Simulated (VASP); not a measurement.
# Ga16N16F (a cell with a defect) in VASP: notebook, part 2 of 3

VASP 6.6.1. The steps go on from the part before.

## (4) Single point, PBE

INCAR reads:

```
ALGO = Normal
EDIFF = 1E-6
ENCUT = 520
GGA = PE
GGA_COMPAT = F
ISIF = 2
ISMEAR = -1
LASPH = T
LCHARG = T
LELF = T
LREAL = Auto
LVHAR = T
LWAVE = F
NBANDS = 170
NELECT = 296.0
NELM = 120
PREC = Accurate
SIGMA = 0.01
```

KPOINTS reads:

```
Automatic mesh
0
Gamma
  1 1 1
  0.25 0.25 0.25
```

POSCAR reads:

```
Ga16N16F
1.0
    6.4372426900      0.0000000000      0.0000000000
   -3.2186213500      5.5748157000      0.0000000000
    0.0000000000      0.0000000000     10.4870679900
Ga N F
16 16 1
Direct
    0.3311539133      0.1654693266      0.2479886659
    0.1646948076      0.3337974025      0.5006193347
    0.3375063057      0.1674263420      0.7481447634
    0.1649493800      0.3318812853      1.0005455300
    0.3329854037      0.6673210740      0.2598313468
    0.1645848765      0.8355937220      0.5006206697
    0.3344736510      0.6658907128      0.7504305310
    0.1646717051      0.8358254785      0.9991940560
    0.8351338734      0.1651975688      0.2484978645
    0.6652122340      0.3351822016      0.4969000873
    0.8331640697      0.1672369187      0.7483746656
    0.6662027215      0.3343299761      0.9961199842
    0.8348747547      0.6691857096      0.2479903823
    0.6665124709      0.8358064644      0.5005528719
    0.8328853808      0.6629171615      0.7480668579
    0.6685764807      0.8353033088      1.0005911099
    0.3316087259      0.1676207879      0.4385990445
    0.1749221534      0.3491654442      0.1969799378
    0.3431710264      0.1725901002      0.9317490846
    0.1674677855      0.3324832783      0.6882173365
    0.3321741496      0.6682701636      0.4469306392
    0.1738668370      0.8268248222      0.1953610868
    0.3331558375      0.6675022459      0.9379268838
    0.1671748413      0.8330908589      0.6879919160
    0.8325773262      0.1682016143      0.4391790922
    0.6669730151      0.3334860021      0.1878154125
    0.8281903778      0.1719622767      0.9324331652
    0.6676388403      0.3328565642      0.6829256764
    0.8325502237      0.6688655196      0.4385248579
    0.6512358449      0.8253885415      0.1968730442
    0.8281883367      0.6573560808      0.9316768051
    0.6679889157      0.8332560662      0.6881272255
   -0.0007185555      0.0011397686      0.0750383235
```

Potentials or basis: VASP PAW PBE potentials, release 64 (Ga_d, N, F).

The run is started by

```
cat potpaw_PBE.64/Ga_d/POTCAR potpaw_PBE.64/N/POTCAR potpaw_PBE.64/F/POTCAR > POTCAR
mpirun -np 1 vasp_std > vasp.out
```

OUTCAR:

```text
EDIFF = 1E-6
   ENCUT = 520
   GGA = PE
   ISIF = 2
   ISMEAR = -1
   LASPH = T
   LREAL = Auto
   NELECT = 296.0
   NELM = 120
   PREC = Accurate

 ion  position               nearest neighbor table
   1  0.331  0.165  0.248-  22 1.97  18 1.97  26 1.98  17 2.00
   2  0.165  0.334  0.501-  21 1.95  25 1.96  20 1.97  17 1.97
   3  0.338  0.167  0.748-  19 1.93  28 1.96  24 1.97  20 1.97
   4  0.165  0.332  0.001-  23 1.98  33 2.00  27 2.01  19 2.02  18 2.06
   5  0.333  0.667  0.260-  18 1.89  30 1.89  22 1.90  21 1.96
   6  0.165  0.836  0.501-  21 1.95  17 1.96  29 1.96  24 1.97
   7  0.334  0.666  0.750-  23 1.97  20 1.97  32 1.97  24 1.98
   8  0.165  0.836  0.999-  23 1.98  31 2.01  19 2.01  33 2.01  22 2.06
   9  0.835  0.165  0.248-  18 1.97  30 1.97  26 1.98  25 2.00
  10  0.665  0.335  0.497-  28 1.95  17 1.96  29 1.96  25 1.96
  11  0.833  0.167  0.748-  27 1.93  32 1.97  20 1.97  28 1.97
  12  0.666  0.334  0.996-  19 1.92  31 1.92  27 1.93  26 2.01
  13  0.835  0.669  0.248-  22 1.97  30 1.97  26 1.97  29 2.00
  14  0.667  0.836  0.501-  21 1.95  25 1.96  29 1.97  32 1.97
  15  0.833  0.663  0.748-  31 1.93  28 1.96  24 1.97  32 1.97
  16  0.669  0.835  0.001-  23 1.98  33 2.00  27 2.01  31 2.02  30 2.06
  17  0.332  0.168  0.439-  10 1.96   6 1.96   2 1.97   1 2.00
  18  0.175  0.349  0.197-   5 1.89   1 1.97   9 1.97   4 2.06
  19  0.343  0.173  0.932-  12 1.92   3 1.93   8 2.01   4 2.02
  20  0.167  0.332  0.688-   2 1.97  11 1.97   7 1.97   3 1.97
  21  0.332  0.668  0.447-  14 1.95   2 1.95   6 1.95   5 1.96
  22  0.174  0.827  0.195-   5 1.90   1 1.97  13 1.97   8 2.06
[... 8 lines left out ...]
  31  0.828  0.657  0.932-  12 1.92  15 1.93   8 2.01  16 2.02
  32  0.668  0.833  0.688-  11 1.97  14 1.97   7 1.97  15 1.97
  33  0.999  0.001  0.075-  16 2.00   4 2.00   8 2.01

  LATTYP: Found a hexagonal cell.
 ALAT       =     6.4372426900
 C/A-ratio  =     1.6291242221

  Lattice vectors:

 A1 = (   6.4372426900,   0.0000000000,   0.0000000000)
 A2 = (  -3.2186213500,   5.5748157000,   0.0000000000)
 A3 = (   0.0000000000,   0.0000000000,  10.4870679900)

Analysis of symmetry for initial positions (statically):
=====================================================================
 Subroutine PRICEL returns:
 Original cell was already a primitive cell.

 Routine SETGRP: Setting up the symmetry group for a
 hexagonal supercell.

 Subroutine GETGRP returns: Found  1 space group operations
 (whereof  1 operations were pure point group operations)
 out of a pool of 24 trial point group operations.

The static configuration has the point symmetry C_1 .

Analysis of symmetry for dynamics (positions and initial velocities):
=====================================================================
 Subroutine PRICEL returns:
 Original cell was already a primitive cell.

 Routine SETGRP: Setting up the symmetry group for a
 hexagonal supercell.

 Subroutine GETGRP returns: Found  1 space group operations
 (whereof  1 operations were pure point group operations)
 out of a pool of 24 trial point group operations.

The dynamic configuration has the point symmetry C_1 .

 Subroutine INISYM returns: Found  1 space group operations
 (whereof  1 operations are pure point group operations),
 and found     1 'primitive' translations

[... 111 lines left out ...]
 Following reciprocal coordinates:
            Coordinates               Weight
  0.250000  0.250000  0.250000      2.000000
 -0.250000  0.500000  0.250000      2.000000
  0.500000  0.250000  0.250000      2.000000
 -0.250000 -0.250000  0.250000      2.000000
  0.250000  0.500000  0.250000      2.000000
  0.500000 -0.250000  0.250000      2.000000
   k-points           NKPTS =      6   k-points in BZ     NKDIM =      6   number of bands    NBANDS=    170
   number of dos      NEDOS =    301   number of ions     NIONS =     33
   total plane-waves  NPLWV = 184320
   dimension x,y,z NGX =    48 NGY =   48 NGZ =   80
   dimension x,y,z NGXF=    96 NGYF=   96 NGZF=  160
   ions per type =              16  16   1
   NGX,Y,Z   is equivalent  to a cutoff of  12.40, 12.40, 12.68 a.u.
   NGXF,Y,Z  is equivalent  to a cutoff of  24.79, 24.79, 25.36 a.u.
 SYSTEM =  unknown system
   PREC   = accura    normal or accurate (medium, high low for compatibility)
   ISTART =      0    job   : 0-new  1-cont  2-samecut
   ICHARG =      2    charge: 1-file 2-atom 10-const
   ISPIN  =      1    spin polarized calculation?
   LNONCOLLINEAR =      F non collinear calculations
   LSORBIT =      F    spin-orbit coupling
   LASPH  =      T    aspherical Exc in radial PAW
   ENCUT  =  520.0 eV  38.22 Ry    6.18 a.u.  11.97 11.97 19.50*2*pi/ulx,y,z
   NELM   =    120;   NELMIN=  2; NELMDL= -5     # of ELM steps
   EDIFF  = 0.1E-05   stopping-criterion for ELM
   LREAL  =      T    real-space projection
   EDIFFG = 0.1E-04   stopping-criterion for IOM
   NSW    =      0    number of steps for IOM
   IBRION =     -1    ionic relax: 0-MD 1-quasi-New 2-CG
   NFREE  =      0    steps in history (QN), initial steepest desc. (CG)
   ISIF   =      2    stress and relaxation
   ISYM   =      2    0-nonsym 1-usesym 2-fastsym
   POTIM  = 0.5000    time-step for ionic-motion
   TEBEG  =    0.0;   TEEND  =   0.0 temperature during run
   PSTRESS=    0.0 pullay stress
   NELECT =     296.0000    total number of electrons
   NUPDOWN=      -1.0000    fix difference up-down
   EMIN   =  10.00;   EMAX   =-10.00  energy-range for DOS
   EFERMI =   0.00;   METHOD = LEGACY
   ISMEAR =    -1;   SIGMA  =   0.01  broadening in eV -4-tet -1-fermi 0-gaus
   EFERMI_NEDOS =   21; number of points for ismear=-14 and -15
   IALGO  =     38    algorithm
   IMIX   =      4    mixing-type and parameters
     AMIX     =   0.40;   BMIX     =  1.00
     AMIX_MAG =   1.60;   BMIX_MAG =  1.00
  volume/ion in A,a.u.               =      11.40        76.96
  Fermi-wavevector in a.u.,A,eV,Ry     =   1.511160  2.855679 31.070344  2.283606
  Thomas-Fermi vector in A             =   2.621254
   LORBIT       =      0    0 simple, 1 ext, 2 COOP (PROOUT), +10 PAW based schemes
   GGA     = PE    functional components
   LHFCALC =     F    Hartree Fock is set to
   AEXX    =    0.0000 exact exchange contribution
   IVDW    =     0    specifies the selected vdW correction
   LEPSILON=     F    determine dielectric tensor
   LRPA    =     F    only Hartree local field effects (RPA)
 non-spin polarized calculation
  energy-cutoff  :      520.00
  volume of cell :      376.34
 maximum number of plane-waves:     10144
   NGX = 23   NGY = 23   NGZ = 39

 number of electron     295.9999932 magnetization

 Free energy of the ion-electron system (eV)
  ---------------------------------------------------
  ext. energy  EPLUGINS =         0.00000000
  ---------------------------------------------------
  free energy    TOTEN  =      -193.78267470 eV

  energy without entropy =     -193.78267470  energy(sigma->0) =     -193.78267470

 E-fermi :   5.0876     XC(G=0): -11.6789

 val. band max:        4.7965487451   @ k =  -0.2500  -0.2500   0.2500
 cond. band min:       9.1257560944   @ k =   0.2500   0.5000   0.2500
 fundamental gap:      4.3292073493
 Fermi energy:         5.0875891235

 k-point     1 :       0.2500    0.2500    0.2500
  band No.  band energies     occupation
      1     -18.1876      2.00000
      2     -10.3247      2.00000
      3     -10.0797      2.00000
      4     -10.0483      2.00000
      5     -10.0223      2.00000
      6      -9.8938      2.00000
[... 967 lines left out ...]
    159      11.1179      0.00000
    160      11.1755      0.00000
 [bands above 160 left out]

------------------------ aborting loop because EDIFF is reached ----------------------------------------

  FORCE on cell =-STRESS in cart. coord.  units (eV):
  Direction    XX          YY          ZZ          XY          YZ          ZX
  --------------------------------------------------------------------------------------
  -------------------------------------------------------------------------------------
  Total       16.3378785     16.4723941     23.5709345      0.1157475     -0.0349183      0.1165109
  in kB       69.5539443     70.1266070    100.3466554      0.4927627     -0.1486549      0.4960124
  external PRESSURE =      80.0090689 kB  Pullay stress =       0.0000000 kB

 VOLUME and BASIS-vectors are now :
 -----------------------------------------------------------------------------
  energy-cutoff  :      520.00
  volume of cell :      376.34
      direct lattice vectors                 reciprocal lattice vectors
     6.437242690  0.000000000  0.000000000     0.155346015  0.089689064  0.000000000
    -3.218621350  5.574815700  0.000000000     0.000000000  0.179378127  0.000000000
     0.000000000  0.000000000 10.487067990     0.000000000  0.000000000  0.095355537

 POSITION                                       TOTAL-FORCE (eV/Angst)
 -----------------------------------------------------------------------------------
      1.59914      0.92246      2.60067        -0.042351      0.029110      0.004520
     -0.01419      1.86086      5.25003         0.067644     -0.018747      0.007696
      1.63373      0.93337      7.84585        -0.050332      0.030559     -0.005978
     -0.00638      1.85018      0.00572         0.025464      0.036466     -0.045610
     -0.00435      3.72019      2.72487        -0.056389      0.042961     -0.018559
     -1.62999      4.65828      5.25004         0.054786     -0.028591     -0.002078
[... 25 lines left out ...]
      1.61807      4.64525      7.21644         0.004718     -0.011609     -0.017370
      6.42895      0.00635      0.78693         0.027175     -0.011177      0.075872
 -----------------------------------------------------------------------------------
    total drift:                               -0.002310      0.002574     -0.017604

  FREE ENERGIE OF THE ION-ELECTRON SYSTEM (eV)
  ---------------------------------------------------
  free  energy   TOTEN  =      -193.7826747019 eV

  energy  without entropy=     -193.7826747019  energy(sigma->0) =     -193.78267470
```

Wall time 22 min (1 thread of AMD EPYC 7R13 (Zen 3), shared host); peak memory 0.54 GiB.

Results:

* Free energy: -193.7827 eV
* Largest force: 0.164 eV/Å

Forces in eV/Å, atoms in the order of the input:
```
Ga  -0.042  0.029  0.005
Ga   0.068 -0.019  0.008
Ga  -0.050  0.031 -0.006
Ga   0.025  0.036 -0.046
Ga  -0.056  0.043 -0.019
Ga   0.055 -0.029 -0.002
Ga  -0.043  0.032  0.010
Ga   0.081 -0.038  0.029
Ga  -0.032  0.019 -0.022
Ga   0.051 -0.027  0.005
Ga  -0.056  0.042  0.046
Ga   0.071 -0.044 -0.019
Ga  -0.036  0.032 -0.002
Ga   0.054 -0.036  0.010
Ga  -0.054  0.035 -0.002
Ga  -0.017 -0.036 -0.051
N   -0.004  0.013  0.021
N   -0.034 -0.047 -0.046
N   -0.027  0.001  0.029
N   -0.010 -0.007 -0.025
N   -0.012 -0.001 -0.005
N    0.099 -0.075  0.106
N    0.002 -0.012 -0.014
N    0.000  0.006  0.025
N    0.003 -0.019 -0.047
N    0.015 -0.010  0.008
N   -0.063  0.046 -0.090
N   -0.002 -0.003 -0.005
N    0.002 -0.010  0.031
N    0.013  0.051 -0.026
N   -0.030  0.017  0.034
N    0.005 -0.012 -0.017
F    0.027 -0.011  0.076
```

Caveat: the k points lie up to 0.56 Å⁻¹ apart; the cell carries a net charge on a neutralising background, which shifts energy and pressure; the cell is charged against a uniform background, so pressure and absolute levels hang on convention.

[end of part 2 of 3]
